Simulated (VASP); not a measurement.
The system is Co.

```
Co
1.0
     2.47056    0.00000    0.00000
    -1.23528    2.13957    0.00000
     0.00000    0.00000    8.08823
Co
4
Direct
  0.66667 0.33333 0.75000
  0.00000 0.00000 0.50000
  0.33333 0.66667 0.25000
  0.00000 0.00000 0.00000
```

```yaml
Program: VASP 6.6.1
Task: relaxation of cell and atoms
Functional: PBEsol
Potentials_or_basis: VASP PAW PBE potentials, release 64 (Co)
Cutoff: 600 eV
k_mesh: 12 × 12 × 4
Occupations: fermi-dirac, width 0.05 eV
Spin: collinear spin, ferromagnetic start
Starting_moments: "[2.0, 2.0, 2.0, 2.0] μB"
```

At the start: pressure -6.6 GPa; volume 10.69 Å³/atom.

Q: How do energy, volume and symmetry change on relaxing?

A: Over 5 steps the energy falls by 8.0 meV/atom and the volume is 10.37 Å³/atom (-3.0 %); space group P6_3/mmc (No. 194, to 0.1 Å) before and after; moment 6.41 μB per cell.

The path:
```csv
step,energy change (eV),largest force (eV/Å),pressure (GPa),volume (Å³)
1,0.0000,0.0000,-6.61,42.75
2,0.0034,0.0000,8.40,40.08
3,-0.0308,0.0000,0.25,41.42
4,-0.0319,0.0000,0.01,41.46
5,-0.0319,0.0000,0.00,41.47
```

Final structure:
```
Co
1.0
     2.45581    0.00000    0.00000
    -1.22791    2.12680    0.00000
     0.00000    0.00000    7.93984
Co
4
Direct
  0.66667 0.33333 0.75000
  0.00000 0.00000 0.50000
  0.33333 0.66667 0.25000
  0.00000 0.00000 0.00000
```

Caveat: the PAW data sets were made with another functional, which shifts forces and pressure a little.

Time and hardware: the PBEsol cell relaxation behind this (4 atoms in its input) needed 4.9 min (wall time) on one MPI rank of Intel Xeon 6975P-C (Granite Rapids). Command: `mpirun -np 1 vasp_std > vasp.out`. The host was shared with other jobs.
